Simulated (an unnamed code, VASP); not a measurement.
**HfS2: VASP beside the unnamed code**

```
Hf S
1.0
     3.47400    0.00000    0.00000
    -1.73700    3.00857    0.00000
     0.00000    0.00000   32.00000
Hf S
1 2
Direct
  0.00000 0.00000 0.50000
  0.33333 0.66667 0.54784
  0.66667 0.33333 0.45216
```

Alike in both runs: task single point; functional PBE; dispersion D3(BJ); k mesh 9 × 9 × 1; occupations gaussian, width 0.02 eV; no spin polarisation; Hubbard terms Hf d U = 6.0 eV.

```csv
,VASP,unnamed code
version,VASP 6.6.1,unnamed code
potentials or method,"VASP PAW PBE potentials, release 64 (Hf_pv, S), cutoff 400 eV","scalar-relativistic, plane waves, PAW"
valence electrons in the cell,22,38
```

```tsv
	VASP	unnamed code	unnamed code less VASP
gap on the k mesh at the Fermi level (eV)	1.35	1.68	+0.337
rms of the force components (eV/Å)	0.283	0.117	-0.1655
```

The programs project onto different local orbitals, so the same U acts differently, and such runs can settle in different states. Atom by atom the forces differ by 0.165 eV/Å (rms over components). VASP's potentials hold 22 valence electrons a cell and the unnamed code's 38, so a difference there can come from the potentials and not from the codes.

Spin-orbit coupling is off throughout.

Cost of the runs:

|  | VASP | unnamed code |
| --- | --- | --- |
| wall time | not given | 13 s |
| run on | 1 core | 1 thread |
| processor | Intel Xeon Platinum 8375C (Ice Lake) | Arm Neoverse V2 |
| launch command | `mpirun -np 1 vasp_std > vasp.out` | `dft run input.yaml --threads 1 --pin off --max-ram 3072MiB --backend cpu --events-out ev --progress --plain --runs-dir out` |

Each time is that of a single run on a shared host, so it is rough. A time includes anything else that the run computed. The unnamed code was a development build. These times show the scale of the cost.
